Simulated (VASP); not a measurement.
A run of VASP 6.6.1 is set up as follows.

The input INCAR:

```
SYSTEM = InAs
PREC = Accurate ; ENCUT = 510
EDIFF = 1E-6 ; ISMEAR = -1
SIGMA = 0.02 ; LREAL = .FALSE.
LASPH = .TRUE. ; NELM = 120
ALGO = Normal ; ISIF = 2
LWAVE = .FALSE. ; LCHARG = .FALSE.
GGA = PE ; NBANDS = 21
GGA_COMPAT = .FALSE.
```

Contents of KPOINTS:

```
Automatic mesh
0
G
  8 8 8
  0 0 0
```

The input POSCAR:

```
InAs
1.0
    0.0763647618      3.0545904732      3.0545904732
    3.0545904732      0.0763647618      3.0545904732
    3.1309552350      3.1309552350      0.0000000000
In As
1 1
Direct
    0.0041818212      0.0041818212     -0.0041818212
    0.2458181788      0.2458181788      0.2541818212
```

Potentials or basis: VASP PAW PBE potentials, release 64 (In_d, As_d).

The run is started by

```sh
$ cat potpaw_PBE.64/In_d/POTCAR potpaw_PBE.64/As_d/POTCAR > POTCAR
$ mpirun -np 1 vasp_std > vasp.out
```

Problem. Estimate the band gap on the k mesh.

Solution. 0.16 eV.

Problem. Predict the pressure.

Solution. 2.1 GPa.

Stress tensor (GPa, compression positive):
```
 2.11 -1.75  0.00
-1.75  2.11  0.00
 0.00  0.00  2.08
```

Caveat: the cell differs from its parent crystal (shear xy strain +5.0%); semilocal functionals underestimate gaps, and a narrow one can read as zero; spin-orbit coupling is left out, which moves the levels of the heavy elements.

Timing: the PBE single point behind this (2 atoms in its input) took 54 s (wall time) on one MPI rank of AMD EPYC 9R45 (Zen 5). The host was shared, so the time is rough.
